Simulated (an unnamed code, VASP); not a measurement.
# Ti3O: VASP beside the unnamed code

```
CELL_PARAMETERS angstrom
5.12857 0.00000 0.00000
-2.56428 4.44147 0.00000
0.00000 0.00000 4.85411
ATOMIC_POSITIONS crystal
Ti 0.00000 0.67171 0.75000
Ti 0.00000 0.32829 0.25000
Ti 0.67171 0.00000 0.75000
Ti 0.67171 0.67171 0.25000
Ti 0.32829 0.32829 0.75000
Ti 0.32829 0.00000 0.25000
O 0.00000 0.00000 0.50000
O 0.00000 0.00000 0.00000
```

Alike in both runs: task single point; functional r2SCAN; k mesh 12 × 12 × 8; occupations gaussian, width 0.1 eV; no spin polarisation.

|  | VASP | unnamed code |
| --- | --- | --- |
| version | VASP 6.6.1 | unnamed code |
| potentials or method | VASP PAW PBE potentials, release 64 (Ti_sv, O) | scalar-relativistic, plane waves, PAW |
| plane-wave cutoff (eV) | 660 | 500 |
| valence electrons in the cell | 84 | 84 |

The unnamed code gave:

| Quantity | Value |
| --- | --- |
| gap on the k mesh at the Fermi level (eV) | none |
| pressure (GPa) | 0.0 |
| rms of the force components (eV/Å) | 0.001 |

Question: Which values does VASP return?

Answer: gap on the k mesh at the Fermi level (eV): none; pressure (GPa): 0.9; rms of the force components (eV/Å): 0.057.

VASP's potentials were made for PBE, not for r2SCAN. Atom by atom the forces differ by 0.058 eV/Å (rms over components). A gap of «none» marks a metal or a gap that the smearing closes. With one functional, cell and mesh, what is left measures potentials, basis and numerics.

How long it took:

- unnamed code: 91 s of wall time on 2 threads of an Intel Xeon 6975P-C (Granite Rapids), started by `dft run input.yaml --threads 2 --pin off --max-ram 5120MiB --backend cpu --events-out ev --progress --plain --runs-dir out`.

Each time is that of a single run on a shared host, so it is rough. A time includes anything else that the run computed. The unnamed code was a development build.
